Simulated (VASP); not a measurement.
Here is a VASP 6.6.1 calculation.

File POSCAR:

```
AlGaN2
1.0
    3.1385264200      0.0000000000      0.0000000000
    0.0000000000      3.1385264200      0.0000000000
    0.0000000000      0.0000000000      4.3117978094
Al Ga N
1 1 2
Direct
    0.5000000000      0.5000000000      0.5000000000
    0.0000000000      0.0000000000      0.0000000000
    0.5000000000      0.0000000000      0.7390831705
    0.0000000000      0.5000000000      0.2609168295
```

The input INCAR.step1:

```
SYSTEM = AlGaN2
PREC = Accurate
ENCUT = 520
ISMEAR = 0
SIGMA = 0.05
LREAL = .False.
LASPH = .True.
NELM = 100
NBANDS = 21
GGA = PE
ALGO = Normal
EDIFF = 1E-4
LWAVE = .True.
LCHARG = .False.
```

File INCAR.step2:

```
SYSTEM = AlGaN2
PREC = Accurate
ENCUT = 520
EDIFF = 1E-7
ISMEAR = 0
SIGMA = 0.05
LREAL = .False.
LASPH = .True.
NELM = 100
ALGO = Normal
ISIF = 2
LWAVE = .False.
LCHARG = .False.
METAGGA = R2SCAN
LMIXTAU = .True.
NBANDS = 21
ISTART = 1
```

File KPOINTS:

```
regular mesh
0
Gamma
  8 8 6
  0 0 0
```

Potentials or basis: VASP PAW PBE potentials, release 64 (Al, Ga_d, N).

The run is started by

```bash
$ cat potpaw_PBE.64/Al/POTCAR potpaw_PBE.64/Ga_d/POTCAR potpaw_PBE.64/N/POTCAR > POTCAR
$ cp INCAR.step1 INCAR
$ mpirun -np 1 vasp_std > vasp.out
$ cp INCAR.step2 INCAR
$ mpirun -np 1 vasp_std > vasp.out
```

Q: What does it give for the pressure?

A: 5.7 GPa.

Q: What does it give for the largest force?

A: 0.144 eV/Å.

Q: What does it give for the band gap on the k mesh?

A: 3.60 eV.

Forces on the atoms (eV/Å):
```
Al   0.000  0.000  0.000
Ga   0.000  0.000  0.000
N    0.000  0.000 -0.144
N    0.000  0.000  0.144
```

Caveat: the cell differs from its parent crystal (strain +0.000 along x and y, -0.025 along z); the cell stands under pressure; the PAW data sets were made with another functional, which shifts forces and pressure a little. A k mesh can miss the band edges.

Cost: the r2SCAN single point behind this (4 atoms in its input) took 2.2 min of wall time on one MPI rank of Intel Xeon 8481C. The host was shared, so the time is rough.
